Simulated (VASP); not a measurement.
Set up this calculation in VASP 6.6.1, as the native input.

| Property | Result |
| --- | --- |
| Task | single point |
| Functional | PBE |
| Dispersion | D3(BJ) |
| Potentials or basis | VASP PAW PBE potentials, release 64 (Ir, S) |
| Cutoff | 520 eV |
| k mesh | 5 × 5 × 1 |
| Occupations | gaussian, width 0.1 eV |
| Spin | no spin polarisation |
| Dipole correction | yes |
| Further INCAR settings | ALGO = Normal; EDIFF = 1e-07; NBANDS = 69 |

The structure of Ir12S lies in POSCAR:

```
Ir12S
1.0
    5.4309029918      0.0000000000      0.0000000000
    0.0000000000      5.4309029918      0.0000000000
    0.0000000000      0.0000000000     21.0013955423
Ir S
12 1
Direct
    0.2500000000      0.2500000000      0.1904635333
    0.2500000000      0.7500000000      0.1904635333
    0.7500000000      0.2500000000      0.1904635333
    0.7500000000      0.7500000000      0.1904635333
    0.0000000000      0.0000000000      0.2785823619
    0.0000000000      0.5000000000      0.2785823619
    0.5000000000      0.0000000000      0.2785823619
    0.5000000000      0.5000000000      0.2785823619
    0.2500000000      0.2500000000      0.3667087517
    0.2500000000      0.7500000000      0.3667087517
    0.7500000000      0.2500000000      0.3667087517
    0.7500000000      0.7500000000      0.3667087517
    0.2500000000      0.3333333333      0.4857484600
```

The input as run:

INCAR

```
PREC = Accurate ; ENCUT = 520
EDIFF = 1E-7 ; ISMEAR = 0
SIGMA = 0.1 ; LREAL = F
LASPH = T ; NELM = 100
ALGO = Normal ; ISIF = 2
LWAVE = F ; LCHARG = F
LDIPOL = T ; IDIPOL = 3
DIPOL = 0.5 0.5 0.295 ; GGA = PE
IVDW = 12 ; NBANDS = 69
```

KPOINTS

```
Automatic mesh
0
Gamma
  5 5 1
```

Potentials or basis: VASP PAW PBE potentials, release 64 (Ir, S).

Command:

```sh
$ cat potpaw_PBE.64/Ir/POTCAR potpaw_PBE.64/S/POTCAR > POTCAR
$ mpirun -np 1 vasp_std > vasp.out
```

It gave:

* Largest force: 3.590 eV/Å
* Band gap on the k mesh: zero (bands 57 and 58 overlap by 1.15 eV)
* Dispersion energy per atom: -0.440 eV

Caveat: spin-orbit coupling is left out, which moves the levels of the heavy elements.

It took 26 min on 1 thread of Intel(R) Xeon(R) 6975P-C (Granite Rapids), with other jobs on the host, peak memory 0.68 GiB.
